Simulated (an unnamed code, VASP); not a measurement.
SnO2: VASP beside the unnamed code

File INCAR:

```
PREC = Accurate
ENCUT = 520
EDIFF = 1E-7
ISMEAR = 0
SIGMA = 0.05
LREAL = F
LASPH = T
NELM = 60
ALGO = Normal
ISIF = 2
LWAVE = F
LCHARG = F
GGA = PE
NBANDS = 35
```

File KPOINTS:

```
Automatic mesh
0
Gamma
  6 6 8
```

POSCAR

```
SnO2
1.0
    4.8277932898      0.0000000000      0.0000000000
    0.0000000000      4.8278069739      0.0000000000
    0.0000000000      0.0000000000      3.2379014683
Sn O
2 4
Direct
    0.4980296051      0.4974609832      0.5000000000
    0.0019737014     -0.0025415860      0.0000000000
    0.3356127150      0.2791527360      0.0000000000
    0.8513432010      0.2396958906      0.5000000000
    0.1643750184      0.7791425064      0.5000000000
    0.6486445324      0.7397061201      0.0000000000
```

Input for the unnamed code:

```yaml
crystal:
  lattice:
    - [4.8277932898, 0.0, 0.0]
    - [0.0, 4.8278069739, 0.0]
    - [0.0, 0.0, 3.2379014683]
  atoms:
    - { symbol: Sn, position: [0.4980296051, 0.4974609832, 0.5] }
    - { symbol: Sn, position: [0.0019737014, -0.002541586, 0.0] }
    - { symbol: O, position: [0.335612715, 0.279152736, 0.0] }
    - { symbol: O, position: [0.851343201, 0.2396958906, 0.5] }
    - { symbol: O, position: [0.1643750184, 0.7791425064, 0.5] }
    - { symbol: O, position: [0.6486445324, 0.7397061201, 0.0] }
basis:
  ecutwfc: 520.0
kpoints:
  mp_grid: { grid: [6, 6, 8] }
hamiltonian:
  xc: pbe
  pseudopotentials: { kind: paw, paw: { folder: soft_1 } }
scf:
  occupations: { method: gaussian, width: 0.05 }
output:
  forces: true
  stress: true
  eigenvalues: true
```

Change from the starting cell: mode 4 frozen in at +0.252 Å and mode 7 at -0.059 Å (largest displacements).

Alike in both runs: task single point; functional PBE; k mesh 6 × 6 × 8; occupations gaussian, width 0.05 eV; no spin polarisation.

|  | VASP | unnamed code |
| --- | --- | --- |
| version | VASP 6.6.1 | unnamed code |
| potentials or method | VASP PAW PBE potentials, release 64 (Sn_d, O) | scalar-relativistic, plane waves, PAW |
| plane-wave cutoff (eV) | 520 | 520 |
| valence electrons in the cell | 52 | 52 |

```csv
,VASP,unnamed code,unnamed code less VASP
gap on the k mesh at the Fermi level (eV),1.03,1.05,+0.013
least direct gap on the mesh (eV),1.17,1.18,+0.012
pressure (GPa),-1.7,-2.3,-0.57
"traceless stress, the component that is largest in VASP (GPa)",-1.40,-1.33,+0.071
rms of the force components (eV/Å),0.237,0.242,+0.0045
```

Atom by atom the forces differ by 0.010 eV/Å (rms over components). The unnamed code's warnings: structure snapped to symmetry.

How long it took:

|  | VASP | unnamed code |
| --- | --- | --- |
| wall time | not given | 24 s |
| run on | 1 core | 2 threads |
| processor | Intel Xeon 6975P-C (Granite Rapids) | Arm Neoverse N1 |
| launch command | `mpirun -np 1 vasp_std > vasp.out` | `dft run input.yaml --threads 2 --pin off --max-ram 4096MiB --backend cpu --events-out ev --progress --plain --runs-dir out` |

Each time is that of a single run on a host shared with other jobs, which can slow it. A run may also have computed things that aren't shown. The unnamed code was a development build. These times show the scale of the cost.
